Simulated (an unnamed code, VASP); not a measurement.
**K2AlS5: VASP beside the unnamed code**

Contents of POSCAR:

```
K2AlS5
1.0
    6.6126000000      0.0000000000      0.0000000000
    0.0000000000      6.6126000000      0.0000000000
    0.0000000000      0.0000000000      4.1005880000
K Al S
2 1 5
Direct
    0.0000000000      0.5000000000      0.5000000000
    0.5000000000      0.0000000000      0.5000000000
    0.0000000000      0.0000000000      0.0000000000
    0.0000000000      0.0000000000      0.5000000000
    0.2190000000      0.2190000000      0.0000000000
    0.7810000000      0.2190000000      0.0000000000
    0.7810000000      0.7810000000      0.0000000000
    0.2190000000      0.7810000000      0.0000000000
```

The input INCAR.step1:

```
SYSTEM = K2AlS5
PREC = Accurate
ENCUT = 400
EDIFF = 1E-5
ISMEAR = 0
SIGMA = 0.0229
LREAL = .False.
LASPH = .True.
NELM = 120
ALGO = Normal
ISIF = 2
LWAVE = .True.
LCHARG = .False.
NBANDS = 36
GGA = PE
GGA_COMPAT = .False.
```

File INCAR.step2:

```
SYSTEM = K2AlS5
PREC = Accurate
ENCUT = 400
EDIFF = 1E-6
ISMEAR = 0
SIGMA = 0.0229
LREAL = .False.
LASPH = .True.
NELM = 120
ALGO = Normal
ISIF = 2
LWAVE = .False.
LCHARG = .False.
GGA = PE
LHFCALC = .True.
HFSCREEN = 0.2079
PRECFOCK = Normal
NBANDS = 36
ISTART = 1
GGA_COMPAT = .False.
```

The input KPOINTS:

```
Automatic mesh
0
Gamma
  2 2 3
  0 0 0
```

Input for the unnamed code:

```yaml
crystal:
  lattice:
    - [6.6126, 0.0, 0.0]
    - [0.0, 6.6126, 0.0]
    - [0.0, 0.0, 4.100588]
  atoms:
    - { symbol: K, position: [0.0, 0.5, 0.5] }
    - { symbol: K, position: [0.5, 0.0, 0.5] }
    - { symbol: Al, position: [0.0, 0.0, 0.0] }
    - { symbol: S, position: [0.0, 0.0, 0.5] }
    - { symbol: S, position: [0.219, 0.219, 0.0] }
    - { symbol: S, position: [0.781, 0.219, 0.0] }
    - { symbol: S, position: [0.781, 0.781, 0.0] }
    - { symbol: S, position: [0.219, 0.781, 0.0] }
  symmetry: { tolerance: 0.0003 }
kpoints:
  mp_grid: { grid: [2, 2, 3], shift: [0, 0, 0] }
magnetization:
  spin_polarized: false
scf:
  occupations: { method: gaussian, width: 0.0229 }
hamiltonian:
  pseudopotentials: { kind: paw }
  xc: hse06
basis:
  ecutwfc: 420
  fft_grid_basis: typed
output:
  forces: true
  stress: true
  eigenvalues: true
  bader: true
  populations: true
  elf: true
  write_potential: true
  volumetric_format: npy
  dos:
    e_range: [-12, 8]
    de: 0.05
    projected: { site_lists: { Al: [Al], K: [K], S: [S] } }
    method: { smearing: { sigma: 0.1, scheme: gaussian } }
```

Alike in both runs: task single point; functional HSE06; k mesh 2 × 2 × 3; occupations gaussian, width 0.0229 eV; no spin polarisation.

|  | VASP | unnamed code |
| --- | --- | --- |
| version | VASP 6.6.1 | unnamed code |
| potentials or method | VASP PAW PBE potentials, release 64 (K_sv, Al, S), cutoff 400 eV | PAW plane waves |
| valence electrons in the cell | 51 | 51 |

The unnamed code gave:

* pressure (GPa): 18.2
* traceless stress, the component that is largest in VASP (GPa): 2.69
* rms of the force components (eV/Å): 1.578

Estimate VASP's values.

pressure (GPa): 18.1; traceless stress, the component that is largest in VASP (GPa): 2.72; rms of the force components (eV/Å): 1.567.

Atom by atom the forces differ by 0.011 eV/Å (rms over components). The functional is the same, so the differences come from potentials, cutoffs and numerics. The unnamed code's warnings: filled band counts differ across k points, stress exchange threshold loose, stress scf threshold loose.

The k mesh is coarse, so the values compare programs but aren't converged.
